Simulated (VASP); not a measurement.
# Zn (P6_3/mmc) in VASP: further runs, part 2 of 2

VASP 6.6.1. The steps go on from the part before.

## (3) Single point, PBEsol

This run uses another cell than the first one, of 13.23 Å³/atom.

The input, INCAR:

```
SYSTEM = Zn
  ALGO = Normal
  EDIFF = 1E-7
  ENCUT = 520
  GGA = PS
  ISIF = 2
  ISMEAR = 1
  LASPH = .TRUE.
  LCHARG = .FALSE.
  LREAL = .FALSE.
  LWAVE = .FALSE.
  NBANDS = 19
  NELM = 60
  PREC = Accurate
  SIGMA = 0.1
```

The input, KPOINTS:

```
k-points
0
G
  14 14 7
  0 0 0
```

The input, POSCAR:

```
Zn
1.0
    2.6023445571      0.0000000000      0.0000000000
   -1.3011722786      2.2536964959      0.0000000000
    0.0000000000      0.0000000000      4.5123072769
Zn
2
Direct
    0.3333333333      0.6666666667      0.2500000000
    0.6666666667      0.3333333333      0.7500000000
```

Potentials or basis: VASP PAW PBE potentials, release 64 (Zn).

The run is started by

```sh
> cat potpaw_PBE.64/Zn/POTCAR > POTCAR
> mpirun -np 1 vasp_std > vasp.out
```

OUTCAR:

```text
SYSTEM = Zn
   EDIFF = 1E-7
   ENCUT = 520
   GGA = PS
   ISIF = 2
   ISMEAR = 1
   LASPH = .TRUE.
   LREAL = .FALSE.
   NELM = 60
   PREC = Accurate

 ion  position               nearest neighbor table
   1  0.333  0.667  0.250-   2 2.71   2 2.71   2 2.71   2 2.71   2 2.71   2 2.71
   2  0.667  0.333  0.750-   1 2.71   1 2.71   1 2.71   1 2.71   1 2.71   1 2.71

  LATTYP: Found a hexagonal cell.
 ALAT       =     2.6023445571
 C/A-ratio  =     1.7339392144

  Lattice vectors:

 A1 = (   2.6023445571,   0.0000000000,   0.0000000000)
 A2 = (  -1.3011722786,   2.2536964959,   0.0000000000)
 A3 = (   0.0000000000,   0.0000000000,   4.5123072769)

Analysis of symmetry for initial positions (statically):
=====================================================================
 Subroutine PRICEL returns:
 Original cell was already a primitive cell.

 Routine SETGRP: Setting up the symmetry group for a
 hexagonal supercell.

 Subroutine GETGRP returns: Found 24 space group operations
 (whereof 12 operations were pure point group operations)
 out of a pool of 24 trial point group operations.

The static configuration has the point symmetry D_3d.
 The point group associated with its full space group is D_6h.

Analysis of symmetry for dynamics (positions and initial velocities):
=====================================================================
 Subroutine PRICEL returns:
 Original cell was already a primitive cell.

 Routine SETGRP: Setting up the symmetry group for a
 hexagonal supercell.

 Subroutine GETGRP returns: Found 24 space group operations
 (whereof 12 operations were pure point group operations)
 out of a pool of 24 trial point group operations.

The dynamic configuration has the point symmetry D_3d.
 The point group associated with its full space group is D_6h.

 Subroutine INISYM returns: Found 24 space group operations
[... 105 lines left out ...]
   POTIM  = 0.5000    time-step for ionic-motion
   TEBEG  =    0.0;   TEEND  =   0.0 temperature during run
   PSTRESS=    0.0 pullay stress
   NELECT =      24.0000    total number of electrons
   NUPDOWN=      -1.0000    fix difference up-down
   EMIN   =  10.00;   EMAX   =-10.00  energy-range for DOS
   EFERMI =   0.00;   METHOD = LEGACY
   ISMEAR =     1;   SIGMA  =   0.10  broadening in eV -4-tet -1-fermi 0-gaus
   EFERMI_NEDOS =   21; number of points for ismear=-14 and -15
   IALGO  =     38    algorithm
   IMIX   =      4    mixing-type and parameters
     AMIX     =   0.40;   BMIX     =  1.00
     AMIX_MAG =   1.60;   BMIX_MAG =  1.00
  volume/ion in A,a.u.               =      13.23        89.29
  Fermi-wavevector in a.u.,A,eV,Ry     =   1.584622  2.994501 34.164584  2.511026
  Thomas-Fermi vector in A             =   2.684211
   LORBIT       =      0    0 simple, 1 ext, 2 COOP (PROOUT), +10 PAW based schemes
   GGA     = PS    functional components
   LHFCALC =     F    Hartree Fock is set to
   AEXX    =    0.0000 exact exchange contribution
   IVDW    =     0    specifies the selected vdW correction
   LEPSILON=     F    determine dielectric tensor
   LRPA    =     F    only Hartree local field effects (RPA)
 non-spin polarized calculation
 Methfessel and Paxton  Order N= 1 SIGMA  =   0.10
  energy-cutoff  :      520.00
  volume of cell :       26.46
 maximum number of plane-waves:       732
 NGX is ok and might be reduce to    20

 number of electron      24.0000033 magnetization

 Free energy of the ion-electron system (eV)
  ---------------------------------------------------
  ext. energy  EPLUGINS =         0.00000000
  ---------------------------------------------------
  free energy    TOTEN  =        -3.13721123 eV

  energy without entropy =       -3.13720390  energy(sigma->0) =       -3.13720879

 E-fermi :   4.0821     XC(G=0): -12.4632

 val. band max:        4.0538045719   @ k =   0.2857   0.0714   0.0000
 cond. band min:       4.0915894315   @ k =   0.1429  -0.0000   0.1429
 fundamental gap:      0.0377848596
 Fermi energy:         4.0820578117

 k-point     1 :       0.0000    0.0000    0.0000
  band No.  band energies     occupation
      1      -7.5810      2.00000
      2      -5.1456      2.00000
      3      -4.1989      2.00000
      4      -4.0235      2.00000
      5      -4.0235      2.00000
      6      -3.9328      2.00000
[... 505 lines left out ...]
      6      -4.0423      2.00000
[... 11 lines left out ...]
     18      12.5498      0.00000
     19      13.7537      0.00000

 [... further k-points ...]
[... 5 lines left out ...]
  --------------------------------------------------------------------------------------
  -------------------------------------------------------------------------------------
  Total        1.0991407      1.0991407      1.0730060     -0.0000000      0.0000000      0.0000000
  in kB       66.5433976     66.5433976     64.9611675     -0.0000000      0.0000000      0.0000000
  external PRESSURE =      66.0159876 kB  Pullay stress =       0.0000000 kB

 VOLUME and BASIS-vectors are now :
 -----------------------------------------------------------------------------
  energy-cutoff  :      520.00
  volume of cell :       26.46
      direct lattice vectors                 reciprocal lattice vectors
     2.602344557  0.000000000  0.000000000     0.384268869  0.221857735  0.000000000
    -1.301172279  2.253696496  0.000000000     0.000000000  0.443715470  0.000000000
     0.000000000  0.000000000  4.512307277     0.000000000  0.000000000  0.221616113

 POSITION                                       TOTAL-FORCE (eV/Angst)
 -----------------------------------------------------------------------------------
     -0.00000      1.50246      1.12808        -0.000000      0.000000      0.000000
      1.30117      0.75123      3.38423         0.000000     -0.000000      0.000000
 -----------------------------------------------------------------------------------
    total drift:                                0.000000     -0.000000      0.000000

  FREE ENERGIE OF THE ION-ELECTRON SYSTEM (eV)
  ---------------------------------------------------
  free  energy   TOTEN  =        -3.1372112335 eV

  energy  without entropy=       -3.1372038992  energy(sigma->0) =       -3.13720879
```

OSZICAR:

```text
N       E                     dE             d eps       ncg     rms          rms(c)
DAV:   1     0.109755517067E+03    0.10976E+03   -0.12324E+04  3880   0.208E+03
DAV:   2     0.138318187983E+01   -0.10837E+03   -0.10442E+03  3669   0.296E+02
DAV:   3    -0.348977576373E+01   -0.48730E+01   -0.48524E+01  4077   0.692E+01
DAV:   4    -0.351596991308E+01   -0.26194E-01   -0.26187E-01  4018   0.517E+00
DAV:   5    -0.351599866592E+01   -0.28753E-04   -0.28753E-04  4055   0.155E-01    0.561E+00
DAV:   6    -0.316489162070E+01    0.35111E+00   -0.12703E+00  4037   0.255E+01    0.386E+00
DAV:   7    -0.314605877378E+01    0.18833E-01   -0.48303E-02  4649   0.388E+00    0.198E+00
DAV:   8    -0.313725634087E+01    0.88024E-02   -0.18910E-03  5146   0.684E-01    0.573E-02
DAV:   9    -0.313720760332E+01    0.48738E-04   -0.21692E-04  5091   0.196E-01    0.303E-02
DAV:  10    -0.313721165346E+01   -0.40501E-05   -0.19483E-05  3833   0.376E-02    0.318E-03
DAV:  11    -0.313721151923E+01    0.13423E-06   -0.61329E-07  4069   0.114E-02    0.212E-03
DAV:  12    -0.313721121928E+01    0.29995E-06   -0.12027E-08  2126   0.256E-03    0.490E-04
DAV:  13    -0.313721123350E+01   -0.14224E-07   -0.61671E-09  2014   0.109E-03
   1 F= -.31372112E+01 E0= -.31372088E+01  d E =-.733429E-05
```

It took 46 s on 1 thread of Intel Xeon Platinum 8259CL at 2.50GHz (Skylake/Cascade Lake), shared host; peak memory 0.16 GiB.

Results:

```
Free energy            : -3.1372 eV
Pressure               : 6.6 GPa
Band gap on the k mesh : zero (bands 12 and 13 overlap by 3.41 eV)
```

Levels at points of the mesh, in eV from the Fermi level:
```
           k point  band 8  band 9  band 10  band 11  band 12  band 13  band 14  band 15  band 16  band 17
(0.00, 0.00, 0.00)   -7.73   -7.73    -7.36    -7.36    -4.08    -2.11    17.48    17.71    17.71    19.09
(0.50, 0.00, 0.00)   -7.32   -7.22    -7.18    -3.62    -2.67     3.40     3.65     5.34     6.14     9.88
```

Caveat: the cell stands under pressure; the PAW data sets were made with another functional, which shifts forces and pressure a little.

## (4) Single point, PBEsol

This run uses another cell than the first one, of 13.49 Å³/atom.

INCAR: that of step 3 with these lines changed.

```diff
@@ -2,3 +2,3 @@
   ALGO = Normal
-  EDIFF = 1E-7
+  EDIFF = 1E-6
   ENCUT = 520
```

KPOINTS is that of step 3.

The input, POSCAR:

```
Zn
1.0
    2.6089106029      0.0000000000      0.0000000000
   -1.3044553015      2.2593828583      0.0000000000
    0.0000000000      0.0000000000      4.5760659240
Zn
2
Direct
    0.3333333333      0.6666666667      0.2500000000
    0.6666666667      0.3333333333      0.7500000000
```

Potentials or basis: VASP PAW PBE potentials, release 64 (Zn).

The run is started by

```sh
> cat potpaw_PBE.64/Zn/POTCAR > POTCAR
> mpirun -np 1 vasp_std > vasp.out
```

OUTCAR:

```text
SYSTEM = Zn
   EDIFF = 1E-6
   ENCUT = 520
   GGA = PS
   ISIF = 2
   ISMEAR = 1
   LASPH = .TRUE.
   LREAL = .FALSE.
   NELM = 60
   PREC = Accurate

 ion  position               nearest neighbor table
   1  0.333  0.667  0.250-   2 2.74   2 2.74   2 2.74   2 2.74   2 2.74   2 2.74
   2  0.667  0.333  0.750-   1 2.74   1 2.74   1 2.74   1 2.74   1 2.74   1 2.74

  LATTYP: Found a hexagonal cell.
 ALAT       =     2.6089106029
 C/A-ratio  =     1.7540140773

  Lattice vectors:

 A1 = (   2.6089106029,   0.0000000000,   0.0000000000)
 A2 = (  -1.3044553015,   2.2593828583,   0.0000000000)
 A3 = (   0.0000000000,   0.0000000000,   4.5760659240)

Analysis of symmetry for initial positions (statically):
=====================================================================
 Subroutine PRICEL returns:
 Original cell was already a primitive cell.

 Routine SETGRP: Setting up the symmetry group for a
 hexagonal supercell.

 Subroutine GETGRP returns: Found 24 space group operations
 (whereof 12 operations were pure point group operations)
 out of a pool of 24 trial point group operations.

The static configuration has the point symmetry D_3d.
 The point group associated with its full space group is D_6h.

Analysis of symmetry for dynamics (positions and initial velocities):
=====================================================================
 Subroutine PRICEL returns:
 Original cell was already a primitive cell.

 Routine SETGRP: Setting up the symmetry group for a
 hexagonal supercell.

 Subroutine GETGRP returns: Found 24 space group operations
 (whereof 12 operations were pure point group operations)
 out of a pool of 24 trial point group operations.

The dynamic configuration has the point symmetry D_3d.
 The point group associated with its full space group is D_6h.

 Subroutine INISYM returns: Found 24 space group operations
[... 105 lines left out ...]
   POTIM  = 0.5000    time-step for ionic-motion
   TEBEG  =    0.0;   TEEND  =   0.0 temperature during run
   PSTRESS=    0.0 pullay stress
   NELECT =      24.0000    total number of electrons
   NUPDOWN=      -1.0000    fix difference up-down
   EMIN   =  10.00;   EMAX   =-10.00  energy-range for DOS
   EFERMI =   0.00;   METHOD = LEGACY
   ISMEAR =     1;   SIGMA  =   0.10  broadening in eV -4-tet -1-fermi 0-gaus
   EFERMI_NEDOS =   21; number of points for ismear=-14 and -15
   IALGO  =     38    algorithm
   IMIX   =      4    mixing-type and parameters
     AMIX     =   0.40;   BMIX     =  1.00
     AMIX_MAG =   1.60;   BMIX_MAG =  1.00
  volume/ion in A,a.u.               =      13.49        91.01
  Fermi-wavevector in a.u.,A,eV,Ry     =   1.574580  2.975525 33.732967  2.479303
  Thomas-Fermi vector in A             =   2.675693
   LORBIT       =      0    0 simple, 1 ext, 2 COOP (PROOUT), +10 PAW based schemes
   GGA     = PS    functional components
   LHFCALC =     F    Hartree Fock is set to
   AEXX    =    0.0000 exact exchange contribution
   IVDW    =     0    specifies the selected vdW correction
   LEPSILON=     F    determine dielectric tensor
   LRPA    =     F    only Hartree local field effects (RPA)
 non-spin polarized calculation
 Methfessel and Paxton  Order N= 1 SIGMA  =   0.10
  energy-cutoff  :      520.00
  volume of cell :       26.97
 maximum number of plane-waves:       742
 NGX is ok and might be reduce to    20

 number of electron      24.0000011 magnetization

 Free energy of the ion-electron system (eV)
  ---------------------------------------------------
  ext. energy  EPLUGINS =         0.00000000
  ---------------------------------------------------
  free energy    TOTEN  =        -3.15481826 eV

  energy without entropy =       -3.15473017  energy(sigma->0) =       -3.15478889

 E-fermi :   3.8817     XC(G=0): -12.3563

 val. band max:        3.8392751804   @ k =   0.3571   0.2857   0.4286
 cond. band min:       3.8959499384   @ k =   0.3571   0.2857   0.4286
 fundamental gap:      0.0566747580
 Fermi energy:         3.8817020216

 k-point     1 :       0.0000    0.0000    0.0000
  band No.  band energies     occupation
      1      -7.5669      2.00000
      2      -5.2169      2.00000
      3      -4.3106      2.00000
      4      -4.1202      2.00000
      5      -4.1202      2.00000
      6      -4.0371      2.00000
[... 505 lines left out ...]
      6      -4.1357      2.00000
[... 11 lines left out ...]
     18      12.1871      0.00000
     19      13.5070      0.00000

 [... further k-points ...]
[... 5 lines left out ...]
  --------------------------------------------------------------------------------------
  -------------------------------------------------------------------------------------
  Total        0.7784136      0.7784136      0.7531494     -0.0000000     -0.0000000      0.0000000
  in kB       46.2359406     46.2359406     44.7353083     -0.0000000     -0.0000000      0.0000000
  external PRESSURE =      45.7357298 kB  Pullay stress =       0.0000000 kB

 VOLUME and BASIS-vectors are now :
 -----------------------------------------------------------------------------
  energy-cutoff  :      520.00
  volume of cell :       26.97
      direct lattice vectors                 reciprocal lattice vectors
     2.608910603  0.000000000  0.000000000     0.383301750  0.221299369  0.000000000
    -1.304455301  2.259382858  0.000000000     0.000000000  0.442598737  0.000000000
     0.000000000  0.000000000  4.576065924     0.000000000  0.000000000  0.218528320

 POSITION                                       TOTAL-FORCE (eV/Angst)
 -----------------------------------------------------------------------------------
     -0.00000      1.50626      1.14402         0.000000     -0.000000      0.000000
      1.30446      0.75313      3.43205        -0.000000      0.000000      0.000000
 -----------------------------------------------------------------------------------
    total drift:                               -0.000000      0.000000      0.000000

  FREE ENERGIE OF THE ION-ELECTRON SYSTEM (eV)
  ---------------------------------------------------
  free  energy   TOTEN  =        -3.1548182558 eV

  energy  without entropy=       -3.1547301694  energy(sigma->0) =       -3.15478889
```

OSZICAR:

```text
N       E                     dE             d eps       ncg     rms          rms(c)
DAV:   1     0.112656007972E+03    0.11266E+03   -0.12269E+04  3784   0.208E+03
DAV:   2     0.167812777594E+01   -0.11098E+03   -0.10702E+03  3680   0.300E+02
DAV:   3    -0.349150993385E+01   -0.51696E+01   -0.51479E+01  4107   0.708E+01
DAV:   4    -0.351963741098E+01   -0.28127E-01   -0.28120E-01  4055   0.535E+00
DAV:   5    -0.351966858696E+01   -0.31176E-04   -0.31176E-04  3987   0.163E-01    0.537E+00
DAV:   6    -0.318110157355E+01    0.33857E+00   -0.12458E+00  4050   0.251E+01    0.373E+00
DAV:   7    -0.316327504300E+01    0.17827E-01   -0.46681E-02  4645   0.381E+00    0.192E+00
DAV:   8    -0.315486150354E+01    0.84135E-02   -0.19013E-03  5047   0.671E-01    0.568E-02
DAV:   9    -0.315481410531E+01    0.47398E-04   -0.21791E-04  5101   0.195E-01    0.313E-02
DAV:  10    -0.315481840669E+01   -0.43014E-05   -0.20034E-05  3850   0.377E-02    0.316E-03
DAV:  11    -0.315481825585E+01    0.15084E-06   -0.60281E-07  2231   0.120E-02
   1 F= -.31548183E+01 E0= -.31547889E+01  d E =-.880864E-04
```

stdout:

```text
POSCAR found type information on POSCAR Zn
 POSCAR found :  1 types and       2 ions
 scaLAPACK will be used
 -----------------------------------------------------------------------------
|                                                                             |
|                                                                             |
|     You enforced a specific xc type in the INCAR file but a different       |
|     I HOPE YOU KNOW WHAT YOU ARE DOING!                                     |
|                                                                             |
 -----------------------------------------------------------------------------

 LDA part: xc-table for (Slater+PW92), standard interpolation
 POSCAR, INCAR and KPOINTS ok, starting setup
 FFT: planning ... GRIDC
 FFT: planning ... GRID_SOFT
 FFT: planning ... GRID
 WAVECAR not read
 entering main loop
```

Wall time 39 s (1 thread of Intel Xeon Platinum 8259CL at 2.50GHz (Skylake/Cascade Lake), shared host); peak memory 0.16 GiB.

Results:

```
Free energy            : -3.1548 eV
Pressure               : 4.6 GPa
Band gap on the k mesh : zero (bands 12 and 13 overlap by 3.61 eV)
```

Caveat: the cell stands under pressure; the PAW data sets were made with another functional, which shifts forces and pressure a little.

## (5) Summary

| cell | gap on the mesh (eV) | pressure (GPa) |
| --- | --- | --- |
| a = 2.590, b = 2.590, c = 4.486 Å, angles 90.0, 90.0, 120.0°, 2 atoms | none | 8.6 |
| a = 2.602, b = 2.602, c = 4.512 Å, angles 90.0, 90.0, 120.0°, 2 atoms | none | 6.6 |
| a = 2.609, b = 2.609, c = 4.576 Å, angles 90.0, 90.0, 120.0°, 2 atoms | none | 4.6 |

Alike in all rows: task single point; level PBEsol; potentials or basis VASP PAW PBE potentials, release 64 (Zn); no spin polarisation; k mesh 14 × 14 × 7; cutoff (eV) 520; smearing methfessel-paxton 0.1 eV.

Caveats: the cell stands under pressure; the PAW data sets were made with another functional, which shifts forces and pressure a little.

Absolute energies hang on the potentials; compare differences alone.

The gap in the log of VASP goes by the Fermi energy; the results here count the filled bands.